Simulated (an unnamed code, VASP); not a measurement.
This is a calculation of BaMn2Bi2 for VASP 6.6.1.

The input INCAR:

```
SYSTEM = BaMn2Bi2
PREC     = Accurate       ! precision mode
ENCUT    = 520            ! plane-wave cutoff, eV
EDIFF    = 1E-6           ! SCF threshold, eV
ISMEAR   = -1             ! smearing method
SIGMA    = 0.05           ! smearing width, eV
LREAL    = .False.        ! projectors in reciprocal space
LASPH    = .True.         ! aspherical terms in the spheres
NELM     = 80             ! most SCF steps
ALGO     = Fast           ! electronic algorithm
ISIF     = 2              ! what is computed and relaxed
LWAVE    = .False.        ! write WAVECAR
LCHARG   = .False.        ! write CHGCAR
GGA      = PE             ! functional
NBANDS   = 41             ! bands
```

File KPOINTS:

```
regular mesh
0
Gamma
  8 8 8
  0 0 0
```

POSCAR

```
BaMn2Bi2
1.0
   -2.2462852742      2.2462852742      7.2781801451
    2.2462852742     -2.2462852742      7.2781801451
    2.2462852742      2.2462852742     -7.2781801451
Bi Ba Mn
2 1 2
Direct
    0.6332120000      0.6332120000      0.0000000000
    0.3667880000      0.3667880000      0.0000000000
    0.0000000000      0.0000000000      0.0000000000
    0.7500000000      0.2500000000      0.5000000000
    0.2500000000      0.7500000000      0.5000000000
```

Potentials or basis: VASP PAW PBE potentials, release 64 (Bi_d, Ba_sv, Mn_pv).

The run is started by

```sh
$ cat potpaw_PBE.64/Bi_d/POTCAR potpaw_PBE.64/Ba_sv/POTCAR potpaw_PBE.64/Mn_pv/POTCAR > POTCAR
$ mpirun -np 1 vasp_std > vasp.out
```

Question: Translate it to the unnamed code. Potentials there: unnamed-code PAW.

Answer: As run (the cutoff follows the program's own potentials):

Contents of input.yaml:

```yaml
crystal:
  lattice:
    - [-2.2462852742, 2.2462852742, 7.2781801451]
    - [2.2462852742, -2.2462852742, 7.2781801451]
    - [2.2462852742, 2.2462852742, -7.2781801451]
  atoms:
    - { symbol: Bi, position: [0.633212, 0.633212, 0.0] }
    - { symbol: Bi, position: [0.366788, 0.366788, 0.0] }
    - { symbol: Ba, position: [0.0, 0.0, 0.0] }
    - { symbol: Mn, position: [0.75, 0.25, 0.5] }
    - { symbol: Mn, position: [0.25, 0.75, 0.5] }
hamiltonian:
  xc: pbe
  pseudopotentials: { kind: paw }
kpoints:
  mp_grid: { grid: [8, 8, 8] }
scf:
  occupations: { method: fermi_dirac, width: 0.05 }
output:
  forces: true
  stress: true
  eigenvalues: true
```

Potentials or basis: unnamed-code PAW.

Launch:

```console
$ dft run input.yaml --threads 2 --pin off --max-ram 5632MiB --backend cpu --events-out ev --progress --plain --runs-dir out
```

Both were run:

|  | VASP | unnamed code | unnamed code less VASP |
| --- | --- | --- | --- |
| gap on the k mesh at the Fermi level (eV) | none | none | - |
| pressure (GPa) | -7.7 | -7.9 | -0.19 |
| traceless stress, the component that is largest in VASP (GPa) | 0.72 | 0.79 | +0.077 |
| rms of the force components (eV/Å) | 0.522 | 0.515 | -0.0075 |

Atom by atom the forces differ by 0.008 eV/Å (rms over components). A gap of «none» marks a metal or a gap that the smearing closes. With one functional, cell and mesh, what is left measures potentials, basis and numerics. VASP's potentials hold 66 valence electrons a cell and the unnamed code's 70, so a difference there can come from the potentials and not from the codes.

Spin-orbit coupling is off throughout.

Cost of the runs:

- unnamed code: 13 s of wall time on 2 threads of an Arm Neoverse V2, started by `dft run input.yaml --threads 2 --pin off --max-ram 5632MiB --backend cpu --events-out ev --progress --plain --runs-dir out`.

Each time is that of a single run on a host shared with other jobs, which can slow it. A run may also have computed things that aren't shown. The unnamed code was a development build. These times show the scale of the cost.
